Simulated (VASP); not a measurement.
# PbS (Fm-3m) in VASP: a series of runs

The runs below take PbS through single point, with PBE.

All numbers are computed with VASP 6.6.1; they aren't measurements. Logs are shortened: lines on timing, memory, paths and dates and some standing lists are left out, and cuts for length are marked.

### Step 1. The cell of the first run

Symmetry: Fm-3m, No. 225, cubic system. Conventional cell: a = 5.885 Å, b = 5.885 Å, c = 5.885 Å, α = 90.00°, β = 90.00°, γ = 90.00°. Within 3.9 Å of Pb (site symmetry m-3m) lie 6 S at 2.94 Å. Within 3.9 Å of S (site symmetry m-3m) lie 6 Pb at 2.94 Å.

### Step 2. Single point, PBE (25.48 Å³/atom)

INCAR reads:

```
SYSTEM = PbS
PREC = Accurate
ENCUT = 500
EDIFF = 1E-6
ISMEAR = 0
SIGMA = 0.01
LREAL = .False.
LASPH = .True.
NELM = 120
ALGO = Normal
ISIF = 2
LWAVE = .False.
LCHARG = .False.
GGA = PE
NBANDS = 17
GGA_COMPAT = .False.
```

KPOINTS reads:

```
Automatic mesh
0
Gamma
  6 6 6
  0 0 0
```

POSCAR reads:

```
PbS
1.0
    0.0000000000      2.9426223331      2.9426223331
    2.9426223331      0.0000000000      2.9426223331
    2.9426223331      2.9426223331      0.0000000000
Pb S
1 1
Direct
    0.0000000000      0.0000000000      0.0000000000
    0.5000000000      0.5000000000      0.5000000000
```

Potentials or basis: VASP PAW PBE potentials, release 64 (Pb_d, S).

Run with:

```
$ cat potpaw_PBE.64/Pb_d/POTCAR potpaw_PBE.64/S/POTCAR > POTCAR
$ mpirun -np 1 vasp_std > vasp.out
```

OUTCAR:

```text
SYSTEM = PbS
   PREC = Accurate
   ENCUT = 500
   EDIFF = 1E-6
   ISMEAR = 0
   LREAL = .False.
   LASPH = .True.
   NELM = 120
   ISIF = 2
   GGA = PE

 ion  position               nearest neighbor table
   1  0.000  0.000  0.000-   2 2.94   2 2.94   2 2.94   2 2.94   2 2.94   2 2.94
   2  0.500  0.500  0.500-   1 2.94   1 2.94   1 2.94   1 2.94   1 2.94   1 2.94

  LATTYP: Found a face centered cubic cell.
 ALAT       =     5.8852446662

  Lattice vectors:

 A1 = (   0.0000000000,   2.9426223331,   2.9426223331)
 A2 = (   2.9426223331,   0.0000000000,   2.9426223331)
 A3 = (   2.9426223331,   2.9426223331,   0.0000000000)

Analysis of symmetry for initial positions (statically):
=====================================================================
 Subroutine PRICEL returns:
 Original cell was already a primitive cell.

 Routine SETGRP: Setting up the symmetry group for a
 face centered cubic supercell.

 Subroutine GETGRP returns: Found 48 space group operations
 (whereof 48 operations were pure point group operations)
 out of a pool of 48 trial point group operations.

The static configuration has the point symmetry O_h .

Analysis of symmetry for dynamics (positions and initial velocities):
=====================================================================
 Subroutine PRICEL returns:
 Original cell was already a primitive cell.

 Routine SETGRP: Setting up the symmetry group for a
 face centered cubic supercell.

 Subroutine GETGRP returns: Found 48 space group operations
 (whereof 48 operations were pure point group operations)
 out of a pool of 48 trial point group operations.

The dynamic configuration has the point symmetry O_h .

 Subroutine INISYM returns: Found 48 space group operations
 (whereof 48 operations are pure point group operations),
 and found     1 'primitive' translations

----------------------------------------------------------------------------------------

                                     Primitive cell

  volume of cell :      50.9605

  direct lattice vectors                    reciprocal lattice vectors
     0.000000000  2.942622333  2.942622333    -0.169916470  0.169916470  0.169916470
     2.942622333  0.000000000  2.942622333     0.169916470 -0.169916470  0.169916470
     2.942622333  2.942622333  0.000000000     0.169916470  0.169916470 -0.169916470

  length of vectors
     4.161496412  4.161496412  4.161496412     0.294303959  0.294303959  0.294303959

  position of ions in fractional coordinates (direct lattice)
     0.000000000  0.000000000  0.000000000
     0.500000000  0.500000000  0.500000000

  ion indices of the primitive-cell ions
   primitive index   ion index
                 1           1
                 2           2

----------------------------------------------------------------------------------------

 KPOINTS: Automatic mesh

Automatic generation of k-mesh.
 Grid dimensions read from file:
 generate k-points for:    6    6    6

 Generating k-lattice:

  Cartesian coordinates                     Fractional coordinates (reciprocal lattice)
    -0.028319412  0.028319412  0.028319412     0.166666667  0.000000000  0.000000000
     0.028319412 -0.028319412  0.028319412     0.000000000  0.166666667  0.000000000
     0.028319412  0.028319412 -0.028319412     0.000000000  0.000000000  0.166666667

  Length of vectors
     0.049050660  0.049050660  0.049050660

  Shift w.r.t. Gamma in fractional coordinates (k-lattice)
     0.000000000  0.000000000  0.000000000

 Subroutine IBZKPT returns following result:
 ===========================================

 Found     16 irreducible k-points:

 Following reciprocal coordinates:
            Coordinates               Weight
  0.000000  0.000000  0.000000      1.000000
  0.166667  0.000000  0.000000      8.000000
  0.333333  0.000000  0.000000      8.000000
  0.500000  0.000000  0.000000      4.000000
  0.166667  0.166667  0.000000      6.000000
  0.333333  0.166667  0.000000     24.000000
[... 8 lines left out ...]
 -0.333333  0.333333  0.166667     24.000000
 -0.333333  0.500000  0.166667     12.000000
   k-points           NKPTS =     16   k-points in BZ     NKDIM =     16   number of bands    NBANDS=     17
   number of dos      NEDOS =    301   number of ions     NIONS =      2
   total plane-waves  NPLWV =  27000
   dimension x,y,z NGX =    30 NGY =   30 NGZ =   30
   dimension x,y,z NGXF=    60 NGYF=   60 NGZF=   60
   ions per type =               1   1
   NGX,Y,Z   is equivalent  to a cutoff of  11.98, 11.98, 11.98 a.u.
   NGXF,Y,Z  is equivalent  to a cutoff of  23.97, 23.97, 23.97 a.u.
 SYSTEM =  PbS
   PREC   = accura    normal or accurate (medium, high low for compatibility)
   ISTART =      0    job   : 0-new  1-cont  2-samecut
   ICHARG =      2    charge: 1-file 2-atom 10-const
   ISPIN  =      1    spin polarized calculation?
   LNONCOLLINEAR =      F non collinear calculations
   LSORBIT =      F    spin-orbit coupling
   LASPH  =      T    aspherical Exc in radial PAW
   ENCUT  =  500.0 eV  36.75 Ry    6.06 a.u.   7.59  7.59  7.59*2*pi/ulx,y,z
   NELM   =    120;   NELMIN=  2; NELMDL= -5     # of ELM steps
   EDIFF  = 0.1E-05   stopping-criterion for ELM
   LREAL  =      F    real-space projection
   EDIFFG = 0.1E-04   stopping-criterion for IOM
   NSW    =      0    number of steps for IOM
   IBRION =     -1    ionic relax: 0-MD 1-quasi-New 2-CG
   NFREE  =      0    steps in history (QN), initial steepest desc. (CG)
   ISIF   =      2    stress and relaxation
   ISYM   =      2    0-nonsym 1-usesym 2-fastsym
   POTIM  = 0.5000    time-step for ionic-motion
   TEBEG  =    0.0;   TEEND  =   0.0 temperature during run
   PSTRESS=    0.0 pullay stress
   NELECT =      20.0000    total number of electrons
   NUPDOWN=      -1.0000    fix difference up-down
   EMIN   =  10.00;   EMAX   =-10.00  energy-range for DOS
   EFERMI =   0.00;   METHOD = LEGACY
   ISMEAR =     0;   SIGMA  =   0.01  broadening in eV -4-tet -1-fermi 0-gaus
   EFERMI_NEDOS =   21; number of points for ismear=-14 and -15
   IALGO  =     38    algorithm
   IMIX   =      4    mixing-type and parameters
     AMIX     =   0.40;   BMIX     =  1.00
     AMIX_MAG =   1.60;   BMIX_MAG =  1.00
  volume/ion in A,a.u.               =      25.48       171.95
  Fermi-wavevector in a.u.,A,eV,Ry     =   1.198598  2.265022 19.546643  1.436638
  Thomas-Fermi vector in A             =   2.334483
   LORBIT       =      0    0 simple, 1 ext, 2 COOP (PROOUT), +10 PAW based schemes
   GGA     = PE    functional components
   LHFCALC =     F    Hartree Fock is set to
   AEXX    =    0.0000 exact exchange contribution
   IVDW    =     0    specifies the selected vdW correction
   LEPSILON=     F    determine dielectric tensor
   LRPA    =     F    only Hartree local field effects (RPA)
 non-spin polarized calculation
 Gauss-broadening in eV      SIGMA  =   0.01
  energy-cutoff  :      500.00
  volume of cell :       50.96
 maximum number of plane-waves:      1308
   NGX = 15   NGY = 15   NGZ = 15

 number of electron      20.0000003 magnetization

 Free energy of the ion-electron system (eV)
  ---------------------------------------------------
  ext. energy  EPLUGINS =         0.00000000
  ---------------------------------------------------
  free energy    TOTEN  =        -8.73518327 eV

  energy without entropy =       -8.73518327  energy(sigma->0) =       -8.73518327

 E-fermi :   6.2142     XC(G=0):  -9.7943

 val. band max:        6.1629397668   @ k =   0.5000   0.0000   0.0000
 cond. band min:       6.4384130143   @ k =   0.5000   0.0000   0.0000
 fundamental gap:      0.2754732475
 Fermi energy:         6.2141858387

 k-point     1 :       0.0000    0.0000    0.0000
  band No.  band energies     occupation
      1     -10.7276      2.00000
      2     -10.7276      2.00000
      3     -10.7276      2.00000
      4     -10.7119      2.00000
      5     -10.7119      2.00000
      6      -7.6801      2.00000
[... 9 lines left out ...]
     16      12.8037      0.00000
     17      14.7211      0.00000

 k-point     2 :       0.1667    0.0000    0.0000
  band No.  band energies     occupation
      1     -10.7265      2.00000
      2     -10.7259      2.00000
      3     -10.7259      2.00000
      4     -10.7096      2.00000
      5     -10.7096      2.00000
      6      -7.4377      2.00000
[... 9 lines left out ...]
     16      13.4236      0.00000
     17      16.6481      0.00000

 k-point     3 :       0.3333    0.0000    0.0000
  band No.  band energies     occupation
      1     -10.7408      2.00000
      2     -10.7408      2.00000
      3     -10.7251      2.00000
      4     -10.6867      2.00000
      5     -10.6867      2.00000
      6      -6.8195      2.00000
[... 9 lines left out ...]
     16      14.8385      0.00000
     17      18.5179      0.00000

 k-point     4 :       0.5000    0.0000    0.0000
  band No.  band energies     occupation
      1     -10.7490      2.00000
      2     -10.7490      2.00000
      3     -10.7248      2.00000
      4     -10.6744      2.00000
      5     -10.6744      2.00000
      6      -6.3805      2.00000
[... 9 lines left out ...]
     16      16.2156      0.00000
     17      16.7305      0.00000
[... 183 lines left out ...]
      1     -10.8016      2.00000
      2     -10.7288      2.00000
      3     -10.7175      2.00000
      4     -10.6836      2.00000
      5     -10.6789      2.00000
      6      -6.3218      2.00000
[... 9 lines left out ...]
     16      16.7770      0.00000
     17      17.1419      0.00000

 k-point    15 :      -0.3333    0.3333    0.1667
  band No.  band energies     occupation
      1     -10.8139      2.00000
      2     -10.7231      2.00000
      3     -10.7062      2.00000
      4     -10.7035      2.00000
      5     -10.6687      2.00000
      6      -6.0042      2.00000
[... 9 lines left out ...]
     16      17.5271      0.00000
     17      17.9642      0.00000

 k-point    16 :      -0.3333    0.5000    0.1667
  band No.  band energies     occupation
      1     -10.8518      2.00000
      2     -10.7331      2.00000
      3     -10.7022      2.00000
      4     -10.6856      2.00000
      5     -10.6607      2.00000
      6      -5.8776      2.00000
[... 9 lines left out ...]
     16      18.0455      0.00000
     17      18.3676      0.00000

------------------------ aborting loop because EDIFF is reached ----------------------------------------

  FORCE on cell =-STRESS in cart. coord.  units (eV):
  Direction    XX          YY          ZZ          XY          YZ          ZX
  --------------------------------------------------------------------------------------
  -------------------------------------------------------------------------------------
  Total        1.1630714      1.1630714      1.1630714      0.0000000      0.0000000      0.0000000
  in kB       36.5664998     36.5664998     36.5664998      0.0000000      0.0000000      0.0000000
  external PRESSURE =      36.5664998 kB  Pullay stress =       0.0000000 kB

 VOLUME and BASIS-vectors are now :
 -----------------------------------------------------------------------------
  energy-cutoff  :      500.00
  volume of cell :       50.96
      direct lattice vectors                 reciprocal lattice vectors
     0.000000000  2.942622333  2.942622333    -0.169916470  0.169916470  0.169916470
     2.942622333  0.000000000  2.942622333     0.169916470 -0.169916470  0.169916470
     2.942622333  2.942622333  0.000000000     0.169916470  0.169916470 -0.169916470

 POSITION                                       TOTAL-FORCE (eV/Angst)
 -----------------------------------------------------------------------------------
      0.00000      0.00000      0.00000        -0.000000     -0.000000      0.000000
      2.94262      2.94262      2.94262         0.000000      0.000000     -0.000000
 -----------------------------------------------------------------------------------
    total drift:                               -0.000000      0.000000      0.000000

  FREE ENERGIE OF THE ION-ELECTRON SYSTEM (eV)
  ---------------------------------------------------
  free  energy   TOTEN  =        -8.7351832705 eV

  energy  without entropy=       -8.7351832705  energy(sigma->0) =       -8.73518327
```

Wall time 15 s (1 thread of Intel Xeon 8259CL, shared host); peak memory 0.17 GiB.

What came out:

* Free energy: -8.7352 eV
* Pressure: 3.7 GPa
* Band gap on the k mesh: 0.28 eV

Levels at points of the mesh, in eV from the valence-band top:
```
           k point  band 6  band 7  band 8  band 9  band 10  band 11  band 12  band 13  band 14  band 15
(0.00, 0.00, 0.00)  -13.84   -6.02   -2.32   -2.32    -2.32     5.26     5.26     5.26     6.64     6.64
(0.50, 0.00, 0.00)  -12.54   -9.02   -1.91   -1.91     0.00     0.28     1.88     1.88     8.66    10.05
(0.50, 0.50, 0.00)  -12.07   -7.26   -5.43   -3.63    -3.63     3.73     5.63     5.75     5.75    11.16
```

Caveat: the cell stands under pressure; spin-orbit coupling is left out, which moves the levels of the heavy elements. A k mesh can miss the band edges.

(Continued in part 2 of 2.)
